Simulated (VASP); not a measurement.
Crystal: NbH.

```
Nb H
1.0
    -1.60696    1.60696    1.98430
     1.60696   -1.60696    1.98430
     1.60696    1.60696   -1.98430
Nb H
1 1
Direct
  0.00000 0.00000 0.00000
  0.50000 0.50000 0.00000
```

* Program: VASP 6.6.1
* Task: relaxation of cell and atoms
* Functional: r2SCAN
* Dispersion: D4
* Potentials or basis: VASP PAW PBE potentials, release 64 (Nb_sv, H)
* Cutoff: 550 eV
* k mesh: 12 × 12 × 12
* Occupations: fermi-dirac, width 0.15 eV
* Spin: no spin polarisation

At the start: pressure -4.8 GPa; volume 10.25 Å³/atom.

Task: Where does the relaxation end?

Result: Over 3 steps the energy falls by 3.9 meV/atom and the volume is 10.00 Å³/atom (-2.4 %); space group I4/mmm (No. 139, to 0.1 Å) before and after.

Step by step:
```
step  energy change (eV)  largest force (eV/Å)  pressure (GPa)  volume (Å³)
   1              0.0000                0.0000           -4.76        20.50
   2             -0.0028                0.0000            4.16        19.61
   3             -0.0077                0.0000            0.02        19.99
```

Final structure:
```yaml
crystal:
  lattice:
    - [-1.59471, 1.59471, 1.96560]
    - [1.59471, -1.59471, 1.96560]
    - [1.59471, 1.59471, -1.96560]
  atoms:
    - { symbol: Nb, position: [0.00000, 0.00000, 0.00000] }
    - { symbol: H, position: [0.50000, 0.50000, 0.00000] }
```

Caveat: the PAW data sets were made with another functional, which shifts forces and pressure a little.

The r2SCAN+D4 cell relaxation behind this (2 atoms in its input) took 7.1 min of wall time on one MPI rank of AMD EPYC 9R45 (Zen 5). Launch command: `mpirun -np 1 vasp_std > vasp.out`. The host was shared, so the time is rough.
